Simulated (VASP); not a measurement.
# AlCu3 (Fm-3m) in VASP: a series of runs, part 2 of 2

VASP 6.6.1. Earlier steps stand in the parts before.

## (4) Single point, PBEsol

This run uses another cell than the first one, of 12.04 Å³/atom.

File INCAR:

```
PREC = Accurate ; ENCUT = 520
EDIFF = 1E-6 ; ISMEAR = 0
SIGMA = 0.1 ; LREAL = False
LASPH = True ; NELM = 100
ALGO = Normal ; ISIF = 2
LWAVE = False ; LCHARG = False
GGA = PS ; NBANDS = 26
```

File KPOINTS:

```
regular mesh
0
Gamma
  6 6 6
```

File POSCAR:

```
AlCu3
1.0
    0.0000000000      2.8880109880      2.8880109880
    2.8880109880      0.0000000000      2.8880109880
    2.8880109880      2.8880109880      0.0000000000
Al Cu
1 3
Direct
    0.0000000000      0.0000000000      0.0000000000
    0.5000000000      0.5000000000      0.5000000000
    0.2500000000      0.2500000000      0.2500000000
    0.7500000000      0.7500000000      0.7500000000
```

Potentials or basis: VASP PAW PBE potentials, release 64 (Al, Cu).

Started as:

```bash
$ cat potpaw_PBE.64/Al/POTCAR potpaw_PBE.64/Cu/POTCAR > POTCAR
$ mpirun -np 1 vasp_std > vasp.out
```

OUTCAR:

```text
PREC = Accurate
   ENCUT = 520
   EDIFF = 1E-6
   ISMEAR = 0
   LREAL = False
   LASPH = True
   NELM = 100
   ISIF = 2
   GGA = PS

 ion  position               nearest neighbor table
   1  0.000  0.000  0.000-   4 2.50   4 2.50   4 2.50   3 2.50   4 2.50   3 2.50   3 2.50   3 2.50
                             2 2.89   2 2.89   2 2.89   2 2.89   2 2.89   2 2.89
   2  0.500  0.500  0.500-   3 2.50   3 2.50   3 2.50   3 2.50   4 2.50   4 2.50   4 2.50   4 2.50
                             1 2.89   1 2.89   1 2.89   1 2.89   1 2.89   1 2.89
   3  0.250  0.250  0.250-   1 2.50   1 2.50   1 2.50   1 2.50   2 2.50   2 2.50   2 2.50   2 2.50

[... 656 lines left out ...]
  -------------------------------------------------------------------------------------
  Total       -0.0045428     -0.0045428     -0.0045428     -0.0000000      0.0000000     -0.0000000
  in kB       -0.1510813     -0.1510813     -0.1510813     -0.0000000      0.0000000     -0.0000000
  external PRESSURE =      -0.1510813 kB  Pullay stress =       0.0000000 kB

 VOLUME and BASIS-vectors are now :
 -----------------------------------------------------------------------------
  energy-cutoff  :      520.00
  volume of cell :       48.18
      direct lattice vectors                 reciprocal lattice vectors
     0.000000000  2.888010988  2.888010988    -0.173129535  0.173129535  0.173129535
     2.888010988  0.000000000  2.888010988     0.173129535 -0.173129535  0.173129535
     2.888010988  2.888010988  0.000000000     0.173129535  0.173129535 -0.173129535

 POSITION                                       TOTAL-FORCE (eV/Angst)
 -----------------------------------------------------------------------------------
      0.00000      0.00000      0.00000         0.000000     -0.000000      0.000000
      2.88801      2.88801      2.88801         0.000000     -0.000000      0.000000
      1.44401      1.44401      1.44401         0.000000      0.000000     -0.000000
      4.33202      4.33202      4.33202        -0.000000     -0.000000      0.000000
 -----------------------------------------------------------------------------------
    total drift:                                0.000000     -0.000000      0.000000

  FREE ENERGIE OF THE ION-ELECTRON SYSTEM (eV)
  ---------------------------------------------------
  free  energy   TOTEN  =       -17.7174532746 eV

  energy  without entropy=      -17.7119708364  energy(sigma->0) =      -17.71471206
```

OSZICAR:

```text
N       E                     dE             d eps       ncg     rms          rms(c)
DAV:   1     0.246385477474E+03    0.24639E+03   -0.15744E+04   872   0.217E+03
DAV:   2    -0.356301526687E+01   -0.24995E+03   -0.23938E+03   834   0.350E+02
DAV:   3    -0.218886828765E+02   -0.18326E+02   -0.17250E+02   994   0.133E+02
DAV:   4    -0.222990080059E+02   -0.41033E+00   -0.40909E+00  1232   0.231E+01
DAV:   5    -0.223052580984E+02   -0.62501E-02   -0.62495E-02  1288   0.225E+00    0.175E+01
DAV:   6    -0.207945894423E+02    0.15107E+01   -0.46573E+01   996   0.163E+02    0.112E+01
DAV:   7    -0.177568425433E+02    0.30377E+01   -0.10899E+01  1012   0.770E+01    0.942E-01
DAV:   8    -0.177493260216E+02    0.75165E-02   -0.48759E-01  1260   0.148E+01    0.128E+00
DAV:   9    -0.177321029574E+02    0.17223E-01   -0.45962E-02  1134   0.114E+01    0.906E-01
DAV:  10    -0.177173018809E+02    0.14801E-01   -0.26528E-02  1002   0.511E+00    0.129E-01
DAV:  11    -0.177174679163E+02   -0.16604E-03   -0.61965E-03  1146   0.111E+00    0.636E-02
DAV:  12    -0.177174541915E+02    0.13725E-04   -0.71043E-04   984   0.505E-01    0.179E-02
DAV:  13    -0.177174855893E+02   -0.31398E-04   -0.16364E-04   944   0.314E-01    0.422E-02
DAV:  14    -0.177174536940E+02    0.31895E-04   -0.68396E-05   984   0.221E-01    0.716E-03
DAV:  15    -0.177174532746E+02    0.41935E-06   -0.71102E-06   926   0.376E-02
   1 F= -.17717453E+02 E0= -.17714712E+02  d E =-.548244E-02
```

stdout:

```text
POSCAR found type information on POSCAR AlCu
 POSCAR found :  2 types and       4 ions
 scaLAPACK will be used
 -----------------------------------------------------------------------------
|                                                                             |
|                                                                             |
|     You enforced a specific xc type in the INCAR file but a different       |
|     I HOPE YOU KNOW WHAT YOU ARE DOING!                                     |
|                                                                             |
 -----------------------------------------------------------------------------

 LDA part: xc-table for (Slater+PW92), standard interpolation
 POSCAR, INCAR and KPOINTS ok, starting setup
 FFT: planning ... GRIDC
 FFT: planning ... GRID_SOFT
 FFT: planning ... GRID
 WAVECAR not read
 entering main loop
```

Run time: 24 s. Hardware: 1 thread of Intel Xeon Platinum 8488C (Sapphire Rapids), shared host; peak memory 0.16 GiB.

What came out:

| Quantity | Value |
| --- | --- |
| Free energy | -17.7175 eV |
| Pressure | 0.0 GPa |
| Band gap on the k mesh | zero (bands 18 and 19 overlap by 5.86 eV) |

Levels at points of the mesh, in eV from the Fermi level:
| k point | band 14 | band 15 | band 16 | band 17 | band 18 | band 19 | band 20 | band 21 |
| --- | --- | --- | --- | --- | --- | --- | --- | --- |
| (0.00, 0.00, 0.00) | -2.62 | -2.50 | -2.50 | 3.74 | 3.74 | 3.74 | 4.14 | 4.14 |
| (0.50, 0.00, 0.00) | -2.61 | -2.46 | -2.46 | -2.18 | 2.66 | 2.66 | 2.91 | 2.91 |
| (0.50, 0.50, 0.00) | -2.37 | -2.37 | -2.32 | -2.17 | -2.17 | -2.12 | 1.97 | 2.33 |

Caveat: the PAW data sets were made with another functional, which shifts forces and pressure a little.

## (5) Single point, PBEsol

File INCAR:

```
  PREC = Accurate
  ENCUT = 520
  EDIFF = 1E-6
  ISMEAR = -1
  SIGMA = 0.15
  LREAL = F
  LASPH = T
  NELM = 100
  ALGO = Normal
  ISIF = 2
  LWAVE = F
  LCHARG = F
  GGA = PS
  NBANDS = 26
```

File KPOINTS:

```
regular mesh
0
Gamma
  12 12 12
```

File POSCAR:

```
AlCu3
1.0
    0.0000000000      2.8840620842      2.8840620842
    2.8840620842      0.0000000000      2.8840620842
    2.8840620842      2.8840620842      0.0000000000
Al Cu
1 3
Direct
    0.0000000000      0.0000000000      0.0000000000
    0.5000000000      0.5000000000      0.5000000000
    0.2500000000      0.2500000000      0.2500000000
    0.7500000000      0.7500000000      0.7500000000
```

Potentials or basis: VASP PAW PBE potentials, release 64 (Al, Cu).

Started as:

```bash
$ cat potpaw_PBE.64/Al/POTCAR potpaw_PBE.64/Cu/POTCAR > POTCAR
$ mpirun -np 1 vasp_std > vasp.out
```

OUTCAR:

```text
PREC = Accurate
   ENCUT = 520
   EDIFF = 1E-6
   ISMEAR = -1
   LREAL = F
   LASPH = T
   NELM = 100
   ISIF = 2
   GGA = PS

 ion  position               nearest neighbor table
   1  0.000  0.000  0.000-   4 2.50   4 2.50   4 2.50   3 2.50   4 2.50   3 2.50   3 2.50   3 2.50
                             2 2.88   2 2.88   2 2.88   2 2.88   2 2.88   2 2.88
   2  0.500  0.500  0.500-   3 2.50   3 2.50   3 2.50   3 2.50   4 2.50   4 2.50   4 2.50   4 2.50
                             1 2.88   1 2.88   1 2.88   1 2.88   1 2.88   1 2.88
   3  0.250  0.250  0.250-   1 2.50   1 2.50   1 2.50   1 2.50   2 2.50   2 2.50   2 2.50   2 2.50

   4  0.750  0.750  0.750-   2 2.50   2 2.50   2 2.50   1 2.50   2 2.50   1 2.50   1 2.50   1 2.50

  LATTYP: Found a face centered cubic cell.
 ALAT       =     5.7681241684

  Lattice vectors:

 A1 = (   0.0000000000,   2.8840620842,   2.8840620842)
 A2 = (   2.8840620842,   0.0000000000,   2.8840620842)
 A3 = (   2.8840620842,   2.8840620842,   0.0000000000)

Analysis of symmetry for initial positions (statically):
=====================================================================
 Subroutine PRICEL returns:
 Original cell was already a primitive cell.

 Routine SETGRP: Setting up the symmetry group for a
 face centered cubic supercell.

 Subroutine GETGRP returns: Found 48 space group operations
 (whereof 48 operations were pure point group operations)
 out of a pool of 48 trial point group operations.

The static configuration has the point symmetry O_h .

Analysis of symmetry for dynamics (positions and initial velocities):
=====================================================================
 Subroutine PRICEL returns:
 Original cell was already a primitive cell.

 Routine SETGRP: Setting up the symmetry group for a
 face centered cubic supercell.

 Subroutine GETGRP returns: Found 48 space group operations
 (whereof 48 operations were pure point group operations)
 out of a pool of 48 trial point group operations.

[... 116 lines left out ...]
   NUPDOWN=      -1.0000    fix difference up-down
   EMIN   =  10.00;   EMAX   =-10.00  energy-range for DOS
   EFERMI =   0.00;   METHOD = LEGACY
   ISMEAR =    -1;   SIGMA  =   0.15  broadening in eV -4-tet -1-fermi 0-gaus
   EFERMI_NEDOS =   21; number of points for ismear=-14 and -15
   IALGO  =     38    algorithm
   IMIX   =      4    mixing-type and parameters
     AMIX     =   0.40;   BMIX     =  1.00
     AMIX_MAG =   1.60;   BMIX_MAG =  1.00
  volume/ion in A,a.u.               =      11.99        80.94
  Fermi-wavevector in a.u.,A,eV,Ry     =   1.487628  2.811210 30.110204  2.213038
  Thomas-Fermi vector in A             =   2.600765
   LORBIT       =      0    0 simple, 1 ext, 2 COOP (PROOUT), +10 PAW based schemes
   GGA     = PS    functional components
   LHFCALC =     F    Hartree Fock is set to
   AEXX    =    0.0000 exact exchange contribution
   IVDW    =     0    specifies the selected vdW correction
   LEPSILON=     F    determine dielectric tensor
   LRPA    =     F    only Hartree local field effects (RPA)
 non-spin polarized calculation
  energy-cutoff  :      520.00
  volume of cell :       47.98
 maximum number of plane-waves:      1308
   NGX = 15   NGY = 15   NGZ = 15

 number of electron      35.9999978 magnetization

 Free energy of the ion-electron system (eV)
  ---------------------------------------------------
  ext. energy  EPLUGINS =         0.00000000
  ---------------------------------------------------
  free energy    TOTEN  =       -17.76666062 eV

  energy without entropy =      -17.68993900  energy(sigma->0) =      -17.72829981

 E-fermi :   8.6260     XC(G=0): -12.4946

 val. band max:        8.5727791653   @ k =  -0.1667   0.1667   0.0000
 cond. band min:       8.6517843214   @ k =  -0.2500   0.3333   0.0833
 fundamental gap:      0.0790051561
 Fermi energy:         8.6259797774

 k-point     1 :       0.0000    0.0000    0.0000
  band No.  band energies     occupation
      1      -2.0657      2.00000
      2       3.8458      2.00000
      3       3.8458      2.00000
      4       3.9329      2.00000
      5       3.9329      2.00000
      6       3.9329      2.00000
[... 685 lines left out ...]
     25      17.7669      0.00000
     26      18.9925      0.00000

 [... further k-points ...]
[... 5 lines left out ...]
  --------------------------------------------------------------------------------------
  -------------------------------------------------------------------------------------
  Total        0.2077345      0.2077345      0.2077345     -0.0000000      0.0000000     -0.0000000
  in kB        6.9370600      6.9370600      6.9370600     -0.0000000      0.0000000     -0.0000000
  external PRESSURE =       6.9370600 kB  Pullay stress =       0.0000000 kB

 VOLUME and BASIS-vectors are now :
 -----------------------------------------------------------------------------
  energy-cutoff  :      520.00
  volume of cell :       47.98
      direct lattice vectors                 reciprocal lattice vectors
     0.000000000  2.884062084  2.884062084    -0.173366587  0.173366587  0.173366587
     2.884062084  0.000000000  2.884062084     0.173366587 -0.173366587  0.173366587
     2.884062084  2.884062084  0.000000000     0.173366587  0.173366587 -0.173366587

 POSITION                                       TOTAL-FORCE (eV/Angst)
 -----------------------------------------------------------------------------------
      0.00000      0.00000      0.00000         0.000000      0.000000      0.000000
      2.88406      2.88406      2.88406         0.000000      0.000000      0.000000
      1.44203      1.44203      1.44203         0.000000      0.000000      0.000000
      4.32609      4.32609      4.32609        -0.000000     -0.000000     -0.000000
 -----------------------------------------------------------------------------------
    total drift:                                0.000000     -0.000000      0.000000

  FREE ENERGIE OF THE ION-ELECTRON SYSTEM (eV)
  ---------------------------------------------------
  free  energy   TOTEN  =       -17.7666606226 eV

  energy  without entropy=      -17.6899390050  energy(sigma->0) =      -17.72829981
```

stdout:

```text
POSCAR found type information on POSCAR AlCu
 POSCAR found :  2 types and       4 ions
 scaLAPACK will be used
 -----------------------------------------------------------------------------
|                                                                             |
|                                                                             |
|     You enforced a specific xc type in the INCAR file but a different       |
|     I HOPE YOU KNOW WHAT YOU ARE DOING!                                     |
|                                                                             |
 -----------------------------------------------------------------------------

 LDA part: xc-table for (Slater+PW92), standard interpolation
 POSCAR, INCAR and KPOINTS ok, starting setup
 FFT: planning ... GRIDC
 FFT: planning ... GRID_SOFT
 FFT: planning ... GRID
 WAVECAR not read
 entering main loop
```

It took 78 s on 1 thread of Intel Xeon Platinum 8488C (Sapphire Rapids), shared host; peak memory 0.21 GiB.

Results:

| Quantity | Value |
| --- | --- |
| Free energy | -17.7667 eV |
| Pressure | 0.7 GPa |
| Band gap on the k mesh | zero (bands 18 and 19 overlap by 5.87 eV) |

Levels at points of the mesh, in eV from the Fermi level:
```
           k point  band 15  band 16  band 17  band 18  band 19  band 20  band 21  band 22
(0.00, 0.00, 0.00)    -2.54    -2.54     3.72     3.72     3.72     4.13     4.13     4.13
(0.50, 0.00, 0.00)    -2.49    -2.49    -2.21     2.64     2.64     2.89     2.89     3.61
(0.50, 0.50, 0.00)    -2.40    -2.36    -2.21    -2.21    -2.16     1.95     2.32    10.88
```

Caveat: the PAW data sets were made with another functional, which shifts forces and pressure a little.

## (6) Relaxation of cell and atoms, PBEsol

File INCAR:

```
PREC = Accurate
ENCUT = 600
EDIFF = 1E-7
ISMEAR = -1
SIGMA = 0.15
LREAL = False
LASPH = True
NELM = 100
ALGO = Normal
ISIF = 3
LWAVE = False
LCHARG = False
GGA = PS
IBRION = 2
NSW = 80
EDIFFG = -0.001
```

KPOINTS is that of step 5.

File POSCAR:

```
AlCu3
1.0
    0.0000000000      2.8834705128      2.8834705128
    2.8834705128      0.0000000000      2.8834705128
    2.8834705128      2.8834705128      0.0000000000
Al Cu
1 3
Direct
    0.0000000000      0.0000000000      0.0000000000
    0.5000000000      0.5000000000      0.5000000000
    0.2500000000      0.2500000000      0.2500000000
    0.7500000000      0.7500000000      0.7500000000
```

Potentials or basis: VASP PAW PBE potentials, release 64 (Al, Cu).

Started as:

```bash
$ cat potpaw_PBE.64/Al/POTCAR potpaw_PBE.64/Cu/POTCAR > POTCAR
$ mpirun -np 1 vasp_std > vasp.out
```

Wall time 9.3 min (1 thread of Intel Xeon Platinum 8488C (Sapphire Rapids), shared host); peak memory 0.25 GiB.

It converged, with:

| Property | Result |
| --- | --- |
| Free energy | -17.7675 eV |
| Relaxed volume | 12.04 Å³/atom |
| Relaxed cell | a = 4.084 Å, b = 4.084 Å, c = 4.084 Å, α = 60.00°, β = 60.00°, γ = 60.00° |
| Space group after relaxing (to 0.1 Å) | Fm-3m (No. 225) |
| Energy gained by relaxing | 0.1 meV/atom |
| Ionic steps | 12 |
| Pressure after relaxing | 0.0 GPa |
| Band gap on the k mesh | zero (bands 18 and 19 overlap by 5.86 eV) |

Step by step:
| step | energy change (eV) | largest force (eV/Å) | pressure (GPa) | volume (Å³) |
| --- | --- | --- | --- | --- |
| 1 | 0.0000 | 0.0000 | 0.67 | 47.95 |
| 2 | -0.0003 | 0.0000 | -0.40 | 48.30 |
| 3 | -0.0004 | 0.0000 | 0.02 | 48.16 |
| 4 | -0.0004 | 0.0000 | 0.03 | 48.17 |
| 5 | -0.0004 | 0.0000 | -0.21 | 48.23 |
| 6 | -0.0004 | 0.0000 | -0.04 | 48.17 |
| 7 | -0.0004 | 0.0000 | -0.05 | 48.17 |
| 8 | -0.0004 | 0.0000 | 0.01 | 48.15 |
| 9 | -0.0004 | 0.0000 | 0.04 | 48.15 |
| 10 | -0.0004 | 0.0000 | 0.06 | 48.16 |
| 11 | -0.0004 | 0.0000 | 0.04 | 48.17 |
| 12 | -0.0004 | 0.0000 | 0.00 | 48.17 |

Final structure:
```
Al Cu
1.0
     0.00000    2.88784    2.88784
     2.88784    0.00000    2.88784
     2.88784    2.88784    0.00000
Al Cu
1 3
Direct
  0.00000 0.00000 0.00000
  0.50000 0.50000 0.50000
  0.25000 0.25000 0.25000
  0.75000 0.75000 0.75000
```

Levels at points of the mesh, in eV from the Fermi level:
```
           k point  band 14  band 15  band 16  band 17  band 18  band 19  band 20  band 21  band 22
(0.00, 0.00, 0.00)    -2.65    -2.53    -2.53     3.71     3.71     3.71     4.12     4.12     4.12
(0.50, 0.00, 0.00)    -2.64    -2.49    -2.49    -2.20     2.63     2.63     2.88     2.88     3.59
(0.50, 0.50, 0.00)    -2.40    -2.40    -2.35    -2.20    -2.20    -2.15     1.94     2.30    10.86
```

Caveat: the PAW data sets were made with another functional, which shifts forces and pressure a little.

## (7) The runs side by side

| task | cell | k mesh | cutoff (eV) | smearing | gap on the mesh (eV) | pressure (GPa) | relaxed volume (Å³/atom) |
| --- | --- | --- | --- | --- | --- | --- | --- |
| single point | a = 4.078 Å, angles 60.0°, 4 atoms | 12 × 12 × 12 | 520 | gaussian 0.1 eV | none | 0.7 | - |
| relaxation of cell and atoms | relaxed from a = 4.084 Å, angles 60.0°, 4 atoms | 12 × 12 × 12 | 600 | gaussian 0.1 eV | none | -0.1 | 12.03 |
| single point | a = 4.084 Å, angles 60.0°, 4 atoms | 6 × 6 × 6 | 520 | gaussian 0.1 eV | none | 0.0 | - |
| single point | a = 4.079 Å, angles 60.0°, 4 atoms | 12 × 12 × 12 | 520 | fermi-dirac 0.15 eV | none | 0.7 | - |
| relaxation of cell and atoms | relaxed from a = 4.078 Å, angles 60.0°, 4 atoms | 12 × 12 × 12 | 600 | fermi-dirac 0.15 eV | none | 0.0 | 12.04 |

Alike in all rows: level PBEsol; potentials or basis VASP PAW PBE potentials, release 64 (Al, Cu); no spin polarisation.

Caveats: the PAW data sets were made with another functional, which shifts forces and pressure a little.

Total energies depend on the potentials used, so only differences within one code and one set of settings carry meaning.

The gap in the log of VASP goes by the Fermi energy; the results here count the filled bands.